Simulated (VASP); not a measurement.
# Be2CdS3 (P-4m2) in VASP: single point with PBE

Aim: the single point of Be2CdS3 with PBE.

All numbers are computed with VASP 6.6.1; they aren't measurements. Logs are shortened: lines on timing, memory, paths and dates and some standing lists are left out, and cuts for length are marked.

## (1) The cell of the first run

Symmetry: P-4m2, No. 115, tetragonal system. Conventional cell: a = 3.489 Å, b = 3.489 Å, c = 10.495 Å, α = 90.00°, β = 90.00°, γ = 90.00°. Within 2.7 Å of Be (site symmetry 2mm) lie 5 S at 2.03 to 2.51 Å. Cd (site symmetry -4m2) has 4 S at 2.47 Å within 3.3 Å. Within 2.7 Å of S (site symmetry 2mm) lie 5 Be at 2.03 to 2.51 Å. S (site symmetry -4m2) has 4 Cd at 2.47 Å within 3.3 Å.

The cell was generated, and may not be a known phase.

## (2) Single point, PBE

Contents of INCAR:

```
  PREC = Accurate
  ENCUT = 600
  EDIFF = 1E-6
  ISMEAR = 0
  SIGMA = 0.15
  LREAL = False
  LASPH = True
  NELM = 120
  ALGO = Normal
  ISIF = 2
  LWAVE = False
  LCHARG = True
  GGA = PE
  LELF = True
  LVHAR = True
  NBANDS = 26
  GGA_COMPAT = False
```

Contents of KPOINTS:

```
Automatic mesh
0
Gamma
  3 3 2
```

Contents of POSCAR:

```
Be2CdS3
1.0
    3.4891443247      0.0000000000      0.0000000000
    0.0000000000      3.4891443247      0.0000000000
    0.0000000000      0.0000000000     10.4952071150
Be Cd S
2 1 3
Direct
    0.0000000000      0.5000000000      0.5753697262
    0.5000000000      0.0000000000      0.4246302738
    0.0000000000      0.0000000000      0.0000000000
    0.0000000000      0.5000000000      0.3823596183
    0.5000000000      0.0000000000      0.6176403817
    0.5000000000      0.5000000000      0.0000000000
```

Potentials or basis: VASP PAW PBE potentials, release 64 (Be, Cd, S).

Started as:

```bash
$ cat potpaw_PBE.64/Be/POTCAR potpaw_PBE.64/Cd/POTCAR potpaw_PBE.64/S/POTCAR > POTCAR
$ mpirun -np 1 vasp_std > vasp.out
```

OUTCAR:

```text
PREC = Accurate
   ENCUT = 600
   EDIFF = 1E-6
   ISMEAR = 0
   LREAL = False
   LASPH = True
   NELM = 120
   ISIF = 2
   GGA = PE

 ion  position               nearest neighbor table
   1  0.000  0.500  0.575-   4 2.03   5 2.51   5 2.51   5 2.51   5 2.51
   2  0.500  0.000  0.425-   5 2.03   4 2.51   4 2.51   4 2.51   4 2.51
   3  0.000  0.000  0.000-   6 2.47   6 2.47   6 2.47   6 2.47
   4  0.000  0.500  0.382-   1 2.03   2 2.51   2 2.51   2 2.51   2 2.51
   5  0.500  0.000  0.618-   2 2.03   1 2.51   1 2.51   1 2.51   1 2.51
   6  0.500  0.500  0.000-   3 2.47   3 2.47   3 2.47   3 2.47

  LATTYP: Found a simple tetragonal cell.
 ALAT       =     3.4891443247
 C/A-ratio  =     3.0079601582

  Lattice vectors:

 A1 = (   3.4891443247,   0.0000000000,   0.0000000000)
 A2 = (   0.0000000000,   3.4891443247,   0.0000000000)
 A3 = (   0.0000000000,   0.0000000000,  10.4952071150)

Analysis of symmetry for initial positions (statically):
=====================================================================
 Subroutine PRICEL returns:
 Original cell was already a primitive cell.

 Routine SETGRP: Setting up the symmetry group for a
 simple tetragonal supercell.

 Subroutine GETGRP returns: Found  8 space group operations
 (whereof  8 operations were pure point group operations)
 out of a pool of 16 trial point group operations.

The static configuration has the point symmetry D_2d.

Analysis of symmetry for dynamics (positions and initial velocities):
=====================================================================
 Subroutine PRICEL returns:
 Original cell was already a primitive cell.

 Routine SETGRP: Setting up the symmetry group for a
 simple tetragonal supercell.

 Subroutine GETGRP returns: Found  8 space group operations
 (whereof  8 operations were pure point group operations)
 out of a pool of 16 trial point group operations.

The dynamic configuration has the point symmetry D_2d.

 Subroutine INISYM returns: Found  8 space group operations
 (whereof  8 operations are pure point group operations),
 and found     1 'primitive' translations

----------------------------------------------------------------------------------------

                                     Primitive cell

  volume of cell :     127.7700

  direct lattice vectors                    reciprocal lattice vectors
     3.489144325  0.000000000  0.000000000     0.286603220  0.000000000  0.000000000
     0.000000000  3.489144325  0.000000000     0.000000000  0.286603220  0.000000000
     0.000000000  0.000000000 10.495207115     0.000000000  0.000000000  0.095281588

  length of vectors
     3.489144325  3.489144325 10.495207115     0.286603220  0.286603220  0.095281588

  position of ions in fractional coordinates (direct lattice)
     0.000000000  0.500000000  0.575369726
     0.500000000  0.000000000  0.424630274
     0.000000000  0.000000000  0.000000000
     0.000000000  0.500000000  0.382359618
     0.500000000  0.000000000  0.617640382
     0.500000000  0.500000000  0.000000000

  ion indices of the primitive-cell ions
   primitive index   ion index
                 1           1
                 2           2
                 3           3
                 4           4
                 5           5
                 6           6

----------------------------------------------------------------------------------------

 KPOINTS: Automatic mesh

Automatic generation of k-mesh.
 Grid dimensions read from file:
 generate k-points for:    3    3    2

 Generating k-lattice:

  Cartesian coordinates                     Fractional coordinates (reciprocal lattice)
     0.095534407  0.000000000  0.000000000     0.333333333  0.000000000  0.000000000
     0.000000000  0.095534407  0.000000000     0.000000000  0.333333333  0.000000000
     0.000000000  0.000000000  0.047640794     0.000000000  0.000000000  0.500000000

  Length of vectors
     0.095534407  0.095534407  0.047640794

  Shift w.r.t. Gamma in fractional coordinates (k-lattice)
     0.000000000  0.000000000  0.000000000

 Subroutine IBZKPT returns following result:
 ===========================================

 Found      6 irreducible k-points:

 Following reciprocal coordinates:
            Coordinates               Weight
  0.000000  0.000000  0.000000      1.000000
  0.333333  0.000000  0.000000      4.000000
  0.333333  0.333333  0.000000      4.000000
  0.000000  0.000000  0.500000      1.000000
  0.333333  0.000000  0.500000      4.000000
  0.333333  0.333333  0.500000      4.000000
   k-points           NKPTS =      6   k-points in BZ     NKDIM =      6   number of bands    NBANDS=     26
   number of dos      NEDOS =    301   number of ions     NIONS =      6
   total plane-waves  NPLWV =  65856
   dimension x,y,z NGX =    28 NGY =   28 NGZ =   84
   dimension x,y,z NGXF=    56 NGYF=   56 NGZF=  168
   ions per type =               2   1   3
   NGX,Y,Z   is equivalent  to a cutoff of  13.34, 13.34, 13.31 a.u.
   NGXF,Y,Z  is equivalent  to a cutoff of  26.68, 26.68, 26.61 a.u.
 SYSTEM =  unknown system
   PREC   = accura    normal or accurate (medium, high low for compatibility)
   ISTART =      0    job   : 0-new  1-cont  2-samecut
   ICHARG =      2    charge: 1-file 2-atom 10-const
   ISPIN  =      1    spin polarized calculation?
   LNONCOLLINEAR =      F non collinear calculations
   LSORBIT =      F    spin-orbit coupling
   LASPH  =      T    aspherical Exc in radial PAW
   ENCUT  =  600.0 eV  44.10 Ry    6.64 a.u.   6.97  6.97 20.96*2*pi/ulx,y,z
   NELM   =    120;   NELMIN=  2; NELMDL= -5     # of ELM steps
   EDIFF  = 0.1E-05   stopping-criterion for ELM
   LREAL  =      F    real-space projection
   EDIFFG = 0.1E-04   stopping-criterion for IOM
   NSW    =      0    number of steps for IOM
   IBRION =     -1    ionic relax: 0-MD 1-quasi-New 2-CG
   NFREE  =      0    steps in history (QN), initial steepest desc. (CG)
   ISIF   =      2    stress and relaxation
   ISYM   =      2    0-nonsym 1-usesym 2-fastsym
   POTIM  = 0.5000    time-step for ionic-motion
   TEBEG  =    0.0;   TEEND  =   0.0 temperature during run
   PSTRESS=    0.0 pullay stress
   NELECT =      34.0000    total number of electrons
   NUPDOWN=      -1.0000    fix difference up-down
   EMIN   =  10.00;   EMAX   =-10.00  energy-range for DOS
   EFERMI =   0.00;   METHOD = LEGACY
   ISMEAR =     0;   SIGMA  =   0.15  broadening in eV -4-tet -1-fermi 0-gaus
   EFERMI_NEDOS =   21; number of points for ismear=-14 and -15
   IALGO  =     38    algorithm
   IMIX   =      4    mixing-type and parameters
     AMIX     =   0.40;   BMIX     =  1.00
     AMIX_MAG =   1.60;   BMIX_MAG =  1.00
  volume/ion in A,a.u.               =      21.29       143.71
  Fermi-wavevector in a.u.,A,eV,Ry     =   1.052991  1.989865 15.086017  1.108791
  Thomas-Fermi vector in A             =   2.188096
   LORBIT       =      0    0 simple, 1 ext, 2 COOP (PROOUT), +10 PAW based schemes
   GGA     = PE    functional components
   LHFCALC =     F    Hartree Fock is set to
   AEXX    =    0.0000 exact exchange contribution
   IVDW    =     0    specifies the selected vdW correction
   LEPSILON=     F    determine dielectric tensor
   LRPA    =     F    only Hartree local field effects (RPA)
 non-spin polarized calculation
 Gauss-broadening in eV      SIGMA  =   0.15
  energy-cutoff  :      600.00
  volume of cell :      127.77
 maximum number of plane-waves:      4284
 NGX is ok and might be reduce to    28

 number of electron      34.0000013 magnetization

 Free energy of the ion-electron system (eV)
  ---------------------------------------------------
  ext. energy  EPLUGINS =         0.00000000
  ---------------------------------------------------
  free energy    TOTEN  =       -21.87433817 eV

  energy without entropy =      -21.87433660  energy(sigma->0) =      -21.87433739

 E-fermi :   3.1290     XC(G=0):  -8.5637

 val. band max:        2.6369263788   @ k =   0.3333   0.0000   0.5000
 cond. band min:       3.6164811089   @ k =   0.3333   0.3333   0.0000
 fundamental gap:      0.9795547300
 Fermi energy:         3.1290350255

 k-point     1 :       0.0000    0.0000    0.0000
  band No.  band energies     occupation
      1     -11.5850      2.00000
      2     -10.8450      2.00000
      3     -10.0703      2.00000
      4      -6.0907      2.00000
      5      -5.7855      2.00000
      6      -5.5832      2.00000
[... 18 lines left out ...]
     25       9.6323      0.00000
     26       9.7765      0.00000

 k-point     2 :       0.3333    0.0000    0.0000
  band No.  band energies     occupation
      1     -10.8732      2.00000
      2      -9.9917      2.00000
      3      -9.9640      2.00000
      4      -6.2660      2.00000
      5      -6.2032      2.00000
      6      -5.8168      2.00000
[... 18 lines left out ...]
     25       8.2964      0.00000
     26       9.2076      0.00000

 k-point     3 :       0.3333    0.3333    0.0000
  band No.  band energies     occupation
      1     -10.2310      2.00000
      2      -9.9602      2.00000
      3      -9.6765      2.00000
      4      -6.0325      2.00000
      5      -5.7564      2.00000
      6      -5.7126      2.00000
[... 18 lines left out ...]
     25       9.2841      0.00000
     26       9.4029      0.00000

 k-point     4 :       0.0000    0.0000    0.5000
  band No.  band energies     occupation
      1     -11.5837      2.00000
      2     -10.8494      2.00000
      3     -10.0668      2.00000
      4      -6.0908      2.00000
      5      -5.7855      2.00000
      6      -5.5832      2.00000
[... 18 lines left out ...]
     25       9.6248      0.00000
     26       9.8874      0.00000

 k-point     5 :       0.3333    0.0000    0.5000
  band No.  band energies     occupation
      1     -10.8724      2.00000
      2     -10.0148      2.00000
      3      -9.9414      2.00000
      4      -6.2660      2.00000
      5      -6.2032      2.00000
      6      -5.8167      2.00000
[... 18 lines left out ...]
     25       7.8631      0.00000
     26       9.4122      0.00000

 k-point     6 :       0.3333    0.3333    0.5000
  band No.  band energies     occupation
      1     -10.2298      2.00000
      2      -9.9629      2.00000
      3      -9.6750      2.00000
      4      -6.0325      2.00000
      5      -5.7565      2.00000
      6      -5.7124      2.00000
[... 18 lines left out ...]
     25       9.0104      0.00000
     26       9.6313      0.00000

------------------------ aborting loop because EDIFF is reached ----------------------------------------

  FORCE on cell =-STRESS in cart. coord.  units (eV):
  Direction    XX          YY          ZZ          XY          YZ          ZX
  --------------------------------------------------------------------------------------
  -------------------------------------------------------------------------------------
  Total        0.1546618      0.1546618      0.2473921      0.0000000      0.0000000     -0.0000000
  in kB        1.9393887      1.9393887      3.1021836      0.0000000      0.0000000     -0.0000000
  external PRESSURE =       2.3269870 kB  Pullay stress =       0.0000000 kB

 VOLUME and BASIS-vectors are now :
 -----------------------------------------------------------------------------
  energy-cutoff  :      600.00
  volume of cell :      127.77
      direct lattice vectors                 reciprocal lattice vectors
     3.489144325  0.000000000  0.000000000     0.286603220  0.000000000  0.000000000
     0.000000000  3.489144325  0.000000000     0.000000000  0.286603220  0.000000000
     0.000000000  0.000000000 10.495207115     0.000000000  0.000000000  0.095281588

 POSITION                                       TOTAL-FORCE (eV/Angst)
 -----------------------------------------------------------------------------------
      0.00000      1.74457      6.03862        -0.000000     -0.000000      0.003296
      1.74457      0.00000      4.45658        -0.000000      0.000000     -0.003296
      0.00000      0.00000      0.00000         0.000000      0.000000      0.000000
      0.00000      1.74457      4.01294        -0.000000      0.000000     -0.021219
      1.74457      0.00000      6.48226        -0.000000      0.000000      0.021219
      1.74457      1.74457      0.00000        -0.000000     -0.000000      0.000000
 -----------------------------------------------------------------------------------
    total drift:                               -0.000000      0.000000     -0.000000

  FREE ENERGIE OF THE ION-ELECTRON SYSTEM (eV)
  ---------------------------------------------------
  free  energy   TOTEN  =       -21.8743381735 eV

  energy  without entropy=      -21.8743366047  energy(sigma->0) =      -21.87433739
```

Run time: 36 s. Hardware: 1 thread of Intel Xeon (Emerald Rapids), shared host; peak memory 0.24 GiB.

Results:

| Item | Value |
| --- | --- |
| Free energy | -21.8743 eV |
| Pressure | 0.2 GPa |
| Largest force | 0.021 eV/Å |
| Band gap on the k mesh | 0.98 eV (least direct gap 2.20 eV) |

Forces in eV/Å, atoms in the order of the input:
```
Be   0.000  0.000  0.003
Be   0.000  0.000 -0.003
Cd   0.000  0.000  0.000
S    0.000  0.000 -0.021
S    0.000  0.000  0.021
S    0.000  0.000  0.000
```

Caveat: the k points lie up to 0.60 Å⁻¹ apart.
